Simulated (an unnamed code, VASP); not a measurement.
## One calculation of ZnCd2Te3, two programs

```
Zn Cd Te
1.0
     4.77592    0.00000    0.00000
    -2.38796    4.13607    0.00000
     0.00000    0.00000    9.15266
Zn Cd Te
1 2 3
Direct
  0.00000 0.00000 0.00000
  0.33333 0.66667 0.00000
  0.66667 0.33333 0.00000
  0.00000 0.00000 0.21609
  0.00000 0.00000 0.78391
  0.00000 0.00000 0.50000
```

Alike in both runs: task relaxation of cell and atoms; functional PBE; k mesh 6 × 6 × 2; occupations gaussian, width 0.1 eV; no spin polarisation.

```csv
,VASP,unnamed code
version,VASP 6.6.1,unnamed code
potentials or method,"VASP PAW PBE potentials, release 64 (Zn, Cd, Te), cutoff 600 eV","scalar-relativistic, plane waves, PAW"
valence electrons in the cell,54,100
```

```csv
,VASP,unnamed code,unnamed code less VASP
"gap on the k mesh at the Fermi level, each at its own relaxed structure (eV)",none,none,-
relaxed volume (Å³/atom),38.69,38.52,-0.174
relaxed length of the cell vector where the two differ most in proportion (Å),4.965,4.956,-0.0094
```

A gap of «none» marks a metal or a gap that the smearing closes. VASP's potentials hold 54 valence electrons a cell and the unnamed code's 100, so a difference there can come from the potentials and not from the codes.

Spin-orbit coupling is off throughout. Noted on VASP's run: the volume moved by over 15 %.

Cost of the runs:

- unnamed code: 111 s of wall time on 1 thread of an Arm Neoverse V1, started by `dft run input.yaml --threads 1 --pin off --max-ram 2560MiB --backend cpu --events-out ev --progress --plain --runs-dir out`.

Each time is that of a single run on a host shared with other jobs, which can slow it. The unnamed code's time covers its whole relaxation, of 9 steps. The unnamed code was a development build. These times show the scale of the cost.
